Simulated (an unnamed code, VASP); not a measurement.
This is a calculation of NiO2 for VASP 6.6.1.

File INCAR:

```
SYSTEM = NiO2
  PREC = Accurate
  ENCUT = 520
  EDIFF = 1E-6
  ISMEAR = -1
  SIGMA = 0.05
  LREAL = .False.
  LASPH = .True.
  NELM = 150
  ALGO = Normal
  ISIF = 2
  LWAVE = .False.
  LCHARG = .True.
  ISPIN = 2
  MAGMOM = 1 0 0
  LORBIT = 11
  LMAXMIX = 4
  GGA = PS
  LELF = .True.
  LVHAR = .True.
  NBANDS = 22
```

KPOINTS

```
regular mesh
0
Gamma
  11 11 6
  0 0 0
```

File POSCAR:

```
NiO2
1.0
    2.8536738767      0.0000000000      0.0000000000
   -1.4268369384      2.4713540714      0.0000000000
    0.0000000000      0.0000000000      4.7088503682
Ni O
1 2
Direct
    0.0000000000      0.0000000000      0.5000000000
    0.3333333333      0.6666666667      0.2939610000
    0.6666666667      0.3333333333      0.7060390000
```

Potentials or basis: VASP PAW PBE potentials, release 64 (Ni, O).

Run with:

```sh
$ cat potpaw_PBE.64/Ni/POTCAR potpaw_PBE.64/O/POTCAR > POTCAR
$ mpirun -np 1 vasp_std > vasp.out
```

Q: Translate it to the unnamed code. Potentials there: unnamed-code PAW.

A: As run (the cutoff follows the program's own potentials):

Contents of input.yaml:

```yaml
crystal:
  lattice:
    - [2.8536738767, 0.0, 0.0]
    - [-1.4268369384, 2.4713540714, 0.0]
    - [0.0, 0.0, 4.7088503682]
  atoms:
    - { symbol: Ni, position: [0.0, 0.0, 0.5], spin: 1.0 }
    - { symbol: O, position: [0.3333333333, 0.6666666667, 0.293961] }
    - { symbol: O, position: [0.6666666667, 0.3333333333, 0.706039] }
hamiltonian:
  xc: pbesol
  pseudopotentials: { kind: paw }
magnetization:
  spin_polarized: true
kpoints:
  mp_grid: { grid: [11, 11, 6] }
scf:
  occupations: { method: fermi_dirac, width: 0.05 }
output:
  forces: true
  stress: true
  eigenvalues: true
```

Potentials or basis: unnamed-code PAW.

Launch:

```sh
$ dft run input.yaml --threads 1 --pin off --max-ram 3584MiB --backend cpu --events-out ev --progress --plain --runs-dir out
```

Both were run:

|  | VASP | unnamed code | unnamed code less VASP |
| --- | --- | --- | --- |
| gap on the k mesh at the Fermi level (eV) | 0.81 | 0.83 | +0.022 |
| least direct gap on the mesh (eV) | 1.04 | 1.06 | +0.025 |
| pressure (GPa) | -13.2 | -13.9 | -0.68 |
| traceless stress, the component that is largest in VASP (GPa) | 2.92 | 3.18 | +0.265 |
| rms of the force components (eV/Å) | 0.518 | 0.545 | +0.0270 |
| net moment per atom (μB) | 0.00 | 0.00 | 0.000 |

VASP's potentials were made for PBE, not for PBEsol. Atom by atom the forces differ by 0.027 eV/Å (rms over components). The functional is the same, so the differences come from potentials, cutoffs and numerics. VASP's potentials hold 22 valence electrons a cell and the unnamed code's 30, so a difference there can come from the potentials and not from the codes.

Noted on the unnamed code's run: odd divisions of the mesh miss points on the zone boundary, where band edges often lie, so the gap on the mesh can be too wide.

How long it took:

- unnamed code: 6.8 s of wall time on 1 thread of an Intel Xeon at 2.3 GHz, started by `dft run input.yaml --threads 1 --pin off --max-ram 3584MiB --backend cpu --events-out ev --progress --plain --runs-dir out`.

Each run was timed once on a shared host, so it is rough. A time includes anything else that the run computed. The unnamed code was a development build.
